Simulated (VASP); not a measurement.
# GaSi11N15 (a cell with a defect) in VASP: further runs

GaSi11N15 (a cell with a defect) is run at these levels: PBE; tasks: single point.

All numbers are computed with VASP 6.6.1; they aren't measurements. Logs are shortened: lines on timing, memory, paths and dates and some standing lists are left out, and cuts for length are marked.

### Step 1. The cell of the first run

The cell holds a defect, 27 atoms: a = 7.663 Å, b = 7.663 Å, c = 5.852 Å, α = 90.00°, β = 90.00°, γ = 120.00°.

### Step 2. Single point, PBE

The input, INCAR:

```
PREC = Accurate ; ENCUT = 520
EDIFF = 1E-6 ; ISMEAR = -1
SIGMA = 0.01 ; LREAL = F
LASPH = T ; NELM = 120
ALGO = Normal ; ISIF = 2
LWAVE = F ; LCHARG = T
GGA = PE ; LELF = T
LVHAR = T ; NBANDS = 85
GGA_COMPAT = F
```

The input, KPOINTS:

```
Automatic mesh
0
Gamma
  1 1 1
  0.25 0.25 0.25
```

The input, POSCAR:

```
GaSi11N15
1.0
    7.6633883300      0.0000000000      0.0000000000
   -3.8316941700      6.6366889800      0.0000000000
    0.0000000000      0.0000000000      5.8522780000
Si N Ga
11 15 1
Direct
    0.2378421727      0.8348810705      0.3910820709
    0.3884833376      0.2236568573      0.1245646567
    0.8135988647      0.5704523764      0.1243185987
    0.1592569506      0.4106058018      0.3704617245
    0.5866407455      0.7518264024      0.3649778770
    0.7649735053      0.1577706900      0.1243960044
    0.2377373438      0.8349631897      0.8555596641
    0.8703839055      0.6606975275      0.6234820014
    0.1597578489      0.4099007816      0.8758572303
    0.5866666421      0.7516344393      0.8811763556
    0.7600068078      0.1409620072      0.6235160052
    0.3332202361      0.6709170813      0.3755614480
    0.6519953981      0.3122626367      0.1271629612
    0.9683730214      0.6711137155      0.3641382040
    0.2972131303      0.9655662664      0.1233540170
    0.6491187841      0.6648856099      0.1233153996
    0.2990823292      0.2938504435      0.3555277107
    0.0154115300      0.3531501939      0.1225927750
    0.7344816732      0.0098943916      0.3655721755
    0.3328799152      0.6699498821      0.8685272641
    0.9674078487      0.6721335011      0.8830886024
    0.5539739114      1.1591518034      0.6221620026
    0.6512830922      0.6669376874      0.6229661339
    0.3013069441      0.2945869553      0.8926947763
    0.0151242926      0.3398079987      0.6234485101
    0.7332910329      0.0099511971      0.8816541183
    0.4242306723      0.2952770585      0.6238577525
```

Potentials or basis: VASP PAW PBE potentials, release 64 (Si, N, Ga_d).

On the command line:

```sh
$ cat potpaw_PBE.64/Si/POTCAR potpaw_PBE.64/N/POTCAR potpaw_PBE.64/Ga_d/POTCAR > POTCAR
$ mpirun -np 1 vasp_std > vasp.out
```

OUTCAR:

```text
PREC = Accurate
   ENCUT = 520
   EDIFF = 1E-6
   ISMEAR = -1
   LREAL = F
   LASPH = T
   NELM = 120
   ISIF = 2
   GGA = PE

 ion  position               nearest neighbor table
   1  0.238  0.835  0.391-  12 1.74  15 1.79  14 1.81   7 2.72   8 2.79   4 3.00   2 3.03   5 3.05
                             7 3.13
   2  0.388  0.224  0.125-  24 1.72  17 1.72  15 1.74  13 1.78  27 2.96  27 2.97   3 3.00   1 3.03
                             7 3.04   4 3.12   9 3.12
   3  0.814  0.570  0.124-  13 1.73  16 1.74  14 1.75  21 1.75   8 2.98   8 2.99   6 2.99   2 3.00
                             5 3.06  10 3.06
   4  0.159  0.411  0.370-  17 1.71  18 1.74  12 1.76  25 1.76   9 2.89   9 2.96  27 2.98   1 3.00
                             5 3.00   6 3.02  11 3.08   2 3.12
   5  0.587  0.752  0.365-  19 1.72  12 1.72  16 1.73  23 1.81  10 2.83  11 3.00   4 3.00   8 3.00
                            10 3.02   1 3.05   6 3.05   3 3.06
   6  0.765  0.158  0.124-  18 1.75  19 1.75  26 1.76  13 1.78  11 2.92  11 2.93   3 2.99   4 3.02
                             9 3.03   5 3.05  10 3.05
   7  0.238  0.835  0.856-  20 1.75  15 1.79  21 1.81   1 2.72   8 2.79   9 3.01   2 3.04  10 3.05
                             1 3.13
   8  0.870  0.661  0.623-  21 1.67  14 1.68  23 1.70   7 2.79   1 2.79   3 2.98   3 2.99  10 3.00
                             5 3.00
   9  0.160  0.410  0.876-  24 1.71  18 1.74  20 1.76  25 1.76   4 2.89   4 2.96  27 2.97  10 3.00
                             7 3.01   6 3.03  11 3.08   2 3.12
  10  0.587  0.752  0.881-  26 1.72  20 1.72  16 1.73  23 1.81   5 2.83  11 3.00   9 3.00   8 3.00
                             5 3.02   7 3.05   6 3.05   3 3.06
  11  0.760  0.141  0.624-  22 1.65  26 1.77  19 1.77  25 1.78   6 2.92   6 2.93  10 3.00   5 3.00
                             9 3.08   4 3.08
  12  0.333  0.671  0.376-   5 1.72   1 1.74   4 1.76
  13  0.652  0.312  0.127-   3 1.73   2 1.78   6 1.78
  14  0.968  0.671  0.364-   8 1.68   3 1.75   1 1.81
  15  0.297  0.966  0.123-   2 1.74   1 1.79   7 1.79
  16  0.649  0.665  0.123-   5 1.73  10 1.73   3 1.74
  17  0.299  0.294  0.356-   4 1.71   2 1.72  27 1.84
  18  0.015  0.353  0.123-   9 1.74   4 1.74   6 1.75
  19  0.734  0.010  0.366-   5 1.72   6 1.75  11 1.77
  20  0.333  0.670  0.869-  10 1.72   7 1.75   9 1.76
  21  0.967  0.672  0.883-   8 1.67   3 1.75   7 1.81
  22  0.554  0.159  0.622-  11 1.65  27 1.76
  23  0.651  0.667  0.623-   8 1.70   5 1.81  10 1.81
  24  0.301  0.295  0.893-   9 1.71   2 1.72  27 1.83
  25  0.015  0.340  0.623-   9 1.76   4 1.76  11 1.78
  26  0.733  0.010  0.882-  10 1.72   6 1.76  11 1.77
  27  0.424  0.295  0.624-  22 1.76  24 1.83  17 1.84   2 2.96   2 2.97   9 2.97   4 2.98

  LATTYP: Found a hexagonal cell.
 ALAT       =     7.6633883300
 C/A-ratio  =     0.7636671597

  Lattice vectors:

 A1 = (   7.6633883300,   0.0000000000,   0.0000000000)
 A2 = (  -3.8316941700,   6.6366889800,   0.0000000000)
 A3 = (   0.0000000000,   0.0000000000,   5.8522780000)

Analysis of symmetry for initial positions (statically):
=====================================================================
 Subroutine PRICEL returns:
 Original cell was already a primitive cell.

 Routine SETGRP: Setting up the symmetry group for a
 hexagonal supercell.

 Subroutine GETGRP returns: Found  1 space group operations
 (whereof  1 operations were pure point group operations)
 out of a pool of 24 trial point group operations.

The static configuration has the point symmetry C_1 .

Analysis of symmetry for dynamics (positions and initial velocities):
=====================================================================
 Subroutine PRICEL returns:
 Original cell was already a primitive cell.

 Routine SETGRP: Setting up the symmetry group for a
 hexagonal supercell.

 Subroutine GETGRP returns: Found  1 space group operations
 (whereof  1 operations were pure point group operations)
 out of a pool of 24 trial point group operations.

The dynamic configuration has the point symmetry C_1 .

 Subroutine INISYM returns: Found  1 space group operations
 (whereof  1 operations are pure point group operations),
 and found     1 'primitive' translations

----------------------------------------------------------------------------------------

                                     Primitive cell

  volume of cell :     297.6441
[... 65 lines left out ...]
                26          26
                27          27

----------------------------------------------------------------------------------------

 KPOINTS: Automatic mesh

Automatic generation of k-mesh.
 Grid dimensions read from file:
 generate k-points for:    1    1    1

 Generating k-lattice:

  Cartesian coordinates                     Fractional coordinates (reciprocal lattice)
     0.130490582  0.075338772  0.000000000     1.000000000  0.000000000  0.000000000
[... 29 lines left out ...]
   NGXF,Y,Z  is equivalent  to a cutoff of  26.03, 26.03, 27.27 a.u.
 SYSTEM =  unknown system
   PREC   = accura    normal or accurate (medium, high low for compatibility)
   ISTART =      0    job   : 0-new  1-cont  2-samecut
   ICHARG =      2    charge: 1-file 2-atom 10-const
   ISPIN  =      1    spin polarized calculation?
   LNONCOLLINEAR =      F non collinear calculations
   LSORBIT =      F    spin-orbit coupling
   LASPH  =      T    aspherical Exc in radial PAW
   ENCUT  =  520.0 eV  38.22 Ry    6.18 a.u.  14.25 14.25 10.88*2*pi/ulx,y,z
   NELM   =    120;   NELMIN=  2; NELMDL= -5     # of ELM steps
   EDIFF  = 0.1E-05   stopping-criterion for ELM
   LREAL  =      F    real-space projection
   EDIFFG = 0.1E-04   stopping-criterion for IOM
   NSW    =      0    number of steps for IOM
   IBRION =     -1    ionic relax: 0-MD 1-quasi-New 2-CG
   NFREE  =      0    steps in history (QN), initial steepest desc. (CG)
   ISIF   =      2    stress and relaxation
   ISYM   =      2    0-nonsym 1-usesym 2-fastsym
   POTIM  = 0.5000    time-step for ionic-motion
   TEBEG  =    0.0;   TEEND  =   0.0 temperature during run
   PSTRESS=    0.0 pullay stress
   NELECT =     132.0000    total number of electrons
   NUPDOWN=      -1.0000    fix difference up-down
   EMIN   =  10.00;   EMAX   =-10.00  energy-range for DOS
   EFERMI =   0.00;   METHOD = LEGACY
   ISMEAR =    -1;   SIGMA  =   0.01  broadening in eV -4-tet -1-fermi 0-gaus
   EFERMI_NEDOS =   21; number of points for ismear=-14 and -15
   IALGO  =     38    algorithm
   IMIX   =      4    mixing-type and parameters
     AMIX     =   0.40;   BMIX     =  1.00
     AMIX_MAG =   1.60;   BMIX_MAG =  1.00
  volume/ion in A,a.u.               =      11.02        74.39
  Fermi-wavevector in a.u.,A,eV,Ry     =   1.248438  2.359206 21.206013  1.558598
  Thomas-Fermi vector in A             =   2.382525
   LORBIT       =      0    0 simple, 1 ext, 2 COOP (PROOUT), +10 PAW based schemes
   GGA     = PE    functional components
   LHFCALC =     F    Hartree Fock is set to
   AEXX    =    0.0000 exact exchange contribution
   IVDW    =     0    specifies the selected vdW correction
   LEPSILON=     F    determine dielectric tensor
   LRPA    =     F    only Hartree local field effects (RPA)
 non-spin polarized calculation
  energy-cutoff  :      520.00
  volume of cell :      297.64
 maximum number of plane-waves:      8005
 NGX is ok and might be reduce to    60
   NGX = 29   NGY = 29   NGZ = 21

 number of electron     131.9999996 magnetization

 Free energy of the ion-electron system (eV)
  ---------------------------------------------------
  ext. energy  EPLUGINS =         0.00000000
  ---------------------------------------------------
  free energy    TOTEN  =      -208.80707515 eV

  energy without entropy =     -208.80707515  energy(sigma->0) =     -208.80707515

 E-fermi :   6.8813     XC(G=0): -10.7020

 val. band max:        6.6245197651   @ k =   0.2500   0.5000   0.2500
 cond. band min:       9.0184916440   @ k =   0.5000   0.2500   0.2500
 fundamental gap:      2.3939718789
 Fermi energy:         6.8812881628

 k-point     1 :       0.2500    0.2500    0.2500
  band No.  band energies     occupation
      1     -11.4718      2.00000
      2     -10.8010      2.00000
      3     -10.5290      2.00000
      4     -10.2151      2.00000
      5      -9.7636      2.00000
      6      -9.5953      2.00000
[... 475 lines left out ...]
     77      12.1952      0.00000
     78      12.3941      0.00000
 [bands above 78 left out]

------------------------ aborting loop because EDIFF is reached ----------------------------------------

  FORCE on cell =-STRESS in cart. coord.  units (eV):
  Direction    XX          YY          ZZ          XY          YZ          ZX
  --------------------------------------------------------------------------------------
  -------------------------------------------------------------------------------------
  Total        9.1486200      4.2805429      1.1474320     -3.3393225     -0.0615279      0.0124977
  in kB       49.2457691     23.0415763      6.1764695    -17.9751156     -0.3311963      0.0672735
  external PRESSURE =      26.1546049 kB  Pullay stress =       0.0000000 kB

 VOLUME and BASIS-vectors are now :
 -----------------------------------------------------------------------------
  energy-cutoff  :      520.00
  volume of cell :      297.64
      direct lattice vectors                 reciprocal lattice vectors
     7.663388330  0.000000000  0.000000000     0.130490582  0.075338772  0.000000000
    -3.831694170  6.636688980  0.000000000     0.000000000  0.150677545  0.000000000
     0.000000000  0.000000000  5.852278000     0.000000000  0.000000000  0.170873632

 POSITION                                       TOTAL-FORCE (eV/Angst)
 -----------------------------------------------------------------------------------
     -1.37633      5.54085      2.28872         0.056396      0.075323     -0.046886
      2.12011      1.48434      0.72899        -0.067457      0.126376      0.024297
      4.04913      3.78592      0.72755        -0.041144     -0.113973     -0.075052
     -0.35287      2.72506      2.16805        -0.019868     -0.021626      0.010152
      1.61489      4.98964      2.13595         0.022773     -0.040476      0.045724
      5.25776      1.04707      0.72800         0.072399      0.129706     -0.093360
[... 19 lines left out ...]
      5.58136      0.06604      5.15969        -0.002434      0.036233      0.101792
      2.11963      1.95966      3.65099         0.018989      0.013858     -0.053380
 -----------------------------------------------------------------------------------
    total drift:                               -0.000640     -0.000322     -0.000633

  FREE ENERGIE OF THE ION-ELECTRON SYSTEM (eV)
  ---------------------------------------------------
  free  energy   TOTEN  =      -208.8070751477 eV

  energy  without entropy=     -208.8070751477  energy(sigma->0) =     -208.80707515
```

Wall time 4.3 min (1 thread of Intel Xeon 8481C, shared host); peak memory 0.47 GiB.

What came out:

* Free energy: -208.8071 eV
* Pressure: 2.6 GPa
* Largest force: 0.371 eV/Å
* Band gap on the k mesh: 2.39 eV

Forces in eV/Å, atoms in the order of the input:
```
Si   0.056  0.075 -0.047
Si  -0.067  0.126  0.024
Si  -0.041 -0.114 -0.075
Si  -0.020 -0.022  0.010
Si   0.023 -0.040  0.046
Si   0.072  0.130 -0.093
Si   0.074 -0.015  0.044
Si   0.084 -0.083 -0.036
Si  -0.010 -0.019 -0.025
Si  -0.022 -0.034 -0.026
Si   0.078  0.090  0.011
N   -0.010 -0.075  0.023
N    0.094  0.065 -0.116
N   -0.105  0.038  0.354
N    0.003 -0.147  0.006
N    0.024  0.003  0.007
N    0.144 -0.045 -0.064
N   -0.117 -0.053  0.078
N   -0.017  0.011 -0.041
N   -0.039  0.052  0.053
N    0.016 -0.001 -0.264
N   -0.043  0.008  0.030
N   -0.068  0.062  0.006
N   -0.044 -0.003  0.051
N   -0.082 -0.062 -0.005
N   -0.002  0.036  0.102
Ga   0.019  0.014 -0.053
```

### Step 3. Single point, PBE

The input, INCAR:

```
ALGO = Normal
EDIFF = 1E-6
ENCUT = 520
GGA = PE
GGA_COMPAT = F
ISIF = 2
ISMEAR = -1
LASPH = T
LCHARG = F
LREAL = F
LWAVE = F
NBANDS = 85
NELECT = 130.0
NELM = 120
PREC = Accurate
SIGMA = 0.01
```

KPOINTS is that of step 2.

The input, POSCAR:

```
GaSi11N15
1.0
    7.6633883300      0.0000000000      0.0000000000
   -3.8316941700      6.6366889800      0.0000000000
    0.0000000000      0.0000000000      5.8522780000
Si N Ga
11 15 1
Direct
    0.2804722319      0.8601838985      0.3742182104
    0.4021926227      0.2471390485      0.1278690110
    0.8440721351      0.5976404819      0.1288677674
    0.1568812755      0.4143533030      0.3722951986
    0.5933500664      0.7511536272      0.3670483528
    0.7659861422      0.1666968278      0.1272704407
    0.2769517102      0.8570873243      0.8786696394
    0.8841288450      0.6742366583      0.6270597535
    0.1572164496      0.4134554155      0.8783449795
    0.5932645357      0.7518072664      0.8834650370
    0.7530302491      0.1302985574      0.6246458217
    0.3397501742      0.6728805604      0.3793473242
    0.6680076264      0.3353792843      0.1350320337
    1.0033193310      0.7130688231      0.3767162120
    0.3343475025      0.9921555794      0.1251451144
    0.6648181684      0.6756900939      0.1254268851
    0.2971095273      0.2973093972      0.3577371068
    0.0162060948      0.3622464466      0.1247828623
    0.7269440729      0.0134824760      0.3668726947
    0.3390813175      0.6721827727      0.8679468064
    1.0000894825      0.7083321238      0.8788743460
    0.4594412910      1.0660258483      0.6207912543
    0.6575605030      0.6641992737      0.6258183565
    0.3017646949      0.3000265654      0.8954501136
    0.0028035897      0.3408173875      0.6255509393
    0.7233238511      0.0152012548      0.8843445236
    0.4105110471      0.2869176190      0.6256755062
```

Potentials or basis: VASP PAW PBE potentials, release 64 (Si, N, Ga_d).

On the command line:

```sh
$ cat potpaw_PBE.64/Si/POTCAR potpaw_PBE.64/N/POTCAR potpaw_PBE.64/Ga_d/POTCAR > POTCAR
$ mpirun -np 1 vasp_std > vasp.out
```

It took 6.8 min on 1 thread of Intel Xeon 8481C, shared host; peak memory 0.47 GiB.

The run converged. Its results:

| Quantity | Value |
| --- | --- |
| Free energy | -224.2657 eV |
| Largest force | 3.102 eV/Å |

Forces on the atoms (eV/Å):
```
Si   0.323  0.472  0.180
Si  -0.128  0.243 -0.033
Si   0.231  0.164 -0.009
Si  -0.117  0.166  0.006
Si   0.012 -0.178  0.010
Si   0.143  0.152 -0.086
Si   0.349  0.419 -0.174
Si   0.248  0.661  0.005
Si  -0.041  0.157 -0.029
Si  -0.025 -0.143  0.072
Si  -0.127 -0.169  0.052
N   -0.007  0.020  0.066
N    0.148  0.246 -0.121
N    0.207  0.288  0.104
N    0.111  0.062 -0.021
N    0.105  0.071 -0.034
N    0.182  0.123 -0.028
N   -0.140 -0.052  0.074
N   -0.076  0.072 -0.121
N    0.013  0.032  0.033
N    0.266  0.411 -0.183
N   -1.282 -2.823  0.094
N    0.075  0.068 -0.018
N    0.017  0.110  0.019
N   -0.417 -0.083 -0.018
N    0.026 -0.051  0.180
Ga  -0.097 -0.437 -0.022
```

Levels at points of the mesh, in eV from the Fermi level:
```
           k point  band 62  band 63  band 64  band 65  band 66  band 67  band 68  band 69
(0.25, 0.25, 0.25)    -0.74    -0.53    -0.41    -0.35     2.02     2.89     4.13     4.31
```

Caveat: the cell carries a net charge on a neutralising background, which shifts energy and pressure; the cell is charged against a uniform background, so pressure and absolute levels hang on convention.

### Step 4. Single point, PBE

The input, INCAR:

```
PREC     = Accurate       # precision mode
ENCUT    = 520            # plane-wave cutoff, eV
EDIFF    = 1E-6           # SCF threshold, eV
ISMEAR   = -1             # smearing method
SIGMA    = 0.01           # smearing width, eV
LREAL    = F              # projectors in reciprocal space
LASPH    = T              # aspherical terms in the spheres
NELM     = 120            # most SCF steps
ALGO     = Normal         # electronic algorithm
ISIF     = 2              # what is computed and relaxed
LWAVE    = F              # write WAVECAR
LCHARG   = F              # write CHGCAR
GGA      = PE             # functional
NBANDS   = 85             # bands
GGA_COMPAT= F
```

KPOINTS is that of step 3.

The input, POSCAR:

```
GaSi11N15
1.0
    7.6633883300      0.0000000000      0.0000000000
   -3.8316941700      6.6366889800      0.0000000000
    0.0000000000      0.0000000000      5.8522780000
Si N Ga
11 15 1
Direct
    0.2323204920      0.8202520890      0.3736283546
    0.4010339891      0.2281664855      0.1238572399
    0.8249863004      0.5925364307      0.1246586372
    0.1701854693      0.4007236150      0.3699441482
    0.5941766861      0.7657698011      0.3727644175
    0.7617717983      0.1727742559      0.1237205410
    0.2322497350      0.8201951329      0.8742248745
    0.8240937317      0.5888516114      0.6249233205
    0.1704363402      0.3998899162      0.8747450138
    0.5945334026      0.7655538802      0.8720496531
    0.7731820473      0.1729966559      0.6240313601
    0.3335841984      0.6636699434      0.3718770708
    0.6626847017      0.3330511655      0.1276236365
    0.9713881211      0.6746257077      0.3745755072
    0.3079964524      0.9674982539      0.1236486032
    0.6702186829      0.6990946862      0.1226363478
    0.3139163023      0.2881379564      0.3602164832
    0.0227056583      0.3361680812      0.1220360687
    0.6966172202      0.0266188457      0.3742393987
    0.3335435908      0.6630325774      0.8696522961
    0.9716235365      0.6755219377      0.8752639570
    0.6800847696      1.3323280670      0.6284539115
    0.6694286120      0.6963526563      0.6223979790
    0.3131023704      0.2865591571      0.8872949986
    0.0331423806      0.3280968879      0.6223106626
    0.6966499518      0.0261130212      0.8727287050
    0.3966799306      0.2131507148      0.6238666379
```

On the command line:

```sh
$ cat potpaw_PBE.64/Si/POTCAR potpaw_PBE.64/N/POTCAR potpaw_PBE.64/Ga_d/POTCAR > POTCAR
$ mpirun -np 1 vasp_std > vasp.out
```

Run time: 8.4 min. Hardware: 1 thread of Intel Xeon 8481C, shared host; peak memory 0.48 GiB.

Results (log left out):

| Property | Result |
| --- | --- |
| Free energy | -212.8290 eV |
| Pressure | 1.8 GPa |
| Largest force | 0.286 eV/Å |
| Band gap on the k mesh | 2.63 eV |

Forces in eV/Å, atoms in the order of the input:
```
Si  -0.050  0.053 -0.060
Si  -0.076  0.086  0.069
Si  -0.037 -0.045  0.026
Si   0.029 -0.023  0.015
Si   0.058 -0.064  0.026
Si   0.092  0.095 -0.035
Si   0.043 -0.020  0.023
Si   0.065 -0.007 -0.028
Si  -0.046  0.050 -0.034
Si  -0.021 -0.079  0.013
Si   0.083  0.065 -0.038
N   -0.029 -0.033  0.041
N    0.067  0.028 -0.108
N    0.043  0.059  0.184
N    0.019 -0.159  0.022
N   -0.037 -0.018  0.034
N    0.063 -0.061 -0.054
N   -0.103 -0.076  0.065
N    0.004  0.073  0.027
N   -0.057  0.049  0.095
N    0.008  0.007 -0.286
N   -0.079 -0.020 -0.092
N   -0.018  0.016  0.037
N    0.042 -0.006  0.033
N   -0.092 -0.091  0.041
N   -0.005  0.121  0.041
Ga   0.036  0.001 -0.057
```

Stress tensor (GPa, compression positive):
```
 4.60 -1.01 -0.12
-1.01 -0.74 -0.06
-0.12 -0.06  1.54
```

Levels at points of the mesh, in eV from the valence-band top:
| k point | band 63 | band 64 | band 65 | band 66 | band 67 | band 68 | band 69 | band 70 |
| --- | --- | --- | --- | --- | --- | --- | --- | --- |
| (0.25, 0.25, 0.25) | -0.60 | -0.48 | -0.27 | -0.06 | 2.63 | 3.44 | 4.87 | 5.39 |
